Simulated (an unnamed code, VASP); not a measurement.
**Sr: VASP beside the unnamed code**

```
Sr
1.0
     0.00000    3.01193    3.04235
     3.01193    0.00000    3.04235
     3.01193    3.01193    0.00000
Sr
1
Direct
  0.00000 0.00000 0.00000
```

Change from the starting cell: x and y stretched by -1 %, z held.

Alike in both runs: task single point; functional PBE; k mesh 10 × 10 × 10; occupations fermi-dirac, width 0.08 eV; no spin polarisation.

|  | VASP | unnamed code |
| --- | --- | --- |
| version | VASP 6.6.1 | unnamed code |
| potentials or method | VASP PAW PBE potentials, release 64 (Sr_sv), cutoff 520 eV | all-electron LAPW, scalar-relativistic |

```tsv
	VASP	unnamed code	unnamed code less VASP
pressure (GPa)	0.0	0.0	-0.01
```

The unnamed code ran all-electron here, and VASP with PAW potentials.

Cost of the runs:

|  | VASP | unnamed code |
| --- | --- | --- |
| wall time | not given | 6.1 s |
| run on | 1 core | 1 thread |
| processor | Intel Xeon Platinum 8488C (Sapphire Rapids) | Arm Neoverse V1 |
| launch command | `mpirun -np 1 vasp_std > vasp.out` | `dft run input.yaml --threads 1 --pin off --max-ram 2048MiB --backend cpu --events-out ev --progress --plain --runs-dir out` |

Each time is that of a single run on a shared host, so it is rough. A run may also have computed things that aren't shown. The unnamed code was a development build. These times show the scale of the cost.
